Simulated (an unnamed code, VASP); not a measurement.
## TiSn2O6 in VASP and in the unnamed code

```
Ti Sn O
1.0
     7.47447   -1.57819   -0.00858
     7.47447    1.57819   -0.00858
    -0.26967    0.00000    4.82465
Ti Sn O
1 2 6
Direct
  0.93860 0.06140 0.50000
  0.35100 0.33733 0.97711
  0.66267 0.64900 0.02289
  0.44952 0.43082 0.67732
  0.78132 0.76622 0.78633
  0.09966 0.08585 0.80537
  0.91415 0.90034 0.19463
  0.23378 0.21868 0.21367
  0.56918 0.55048 0.32268
```

Alike in both runs: functional PBE; k mesh 10 × 10 × 6; no spin polarisation.

The unnamed code relaxed the structure, and its values are those at the end. VASP's run is a single point on that final structure, the one shown.

|  | VASP | unnamed code |
| --- | --- | --- |
| version | VASP 6.6.1 | unnamed code |
| potentials or method | VASP PAW PBE potentials, release 64 (Ti_sv, Sn_d, O) | scalar-relativistic, plane waves, PAW |
| plane-wave cutoff (eV) | 600 | 420 |
| occupations | gaussian, width 0.01 eV | fixed |
| valence electrons in the cell | 76 | 76 |

|  | VASP | unnamed code | unnamed code less VASP |
| --- | --- | --- | --- |
| gap on the k mesh at the Fermi level (eV) | 2.15 | 2.18 | +0.029 |
| least direct gap on the mesh (eV) | 2.28 | 2.30 | +0.019 |
| pressure (GPa) | 0.4 | 0.0 | -0.42 |
| rms of the force components (eV/Å) | 0.025 | 0.000 | -0.0247 |

Time and hardware:

- unnamed code: 117 s of wall time on 4 threads of an AMD EPYC 9R45 (Zen 5), started by `dft run input.yaml --threads 4 --pin off --max-ram 8192MiB --backend cpu --events-out ev --progress --plain --runs-dir out`.

Each run was timed once on a host shared with other jobs, which can slow it. The unnamed code's time covers its whole relaxation, of 10 steps. The unnamed code was a development build. These times show the scale of the cost.
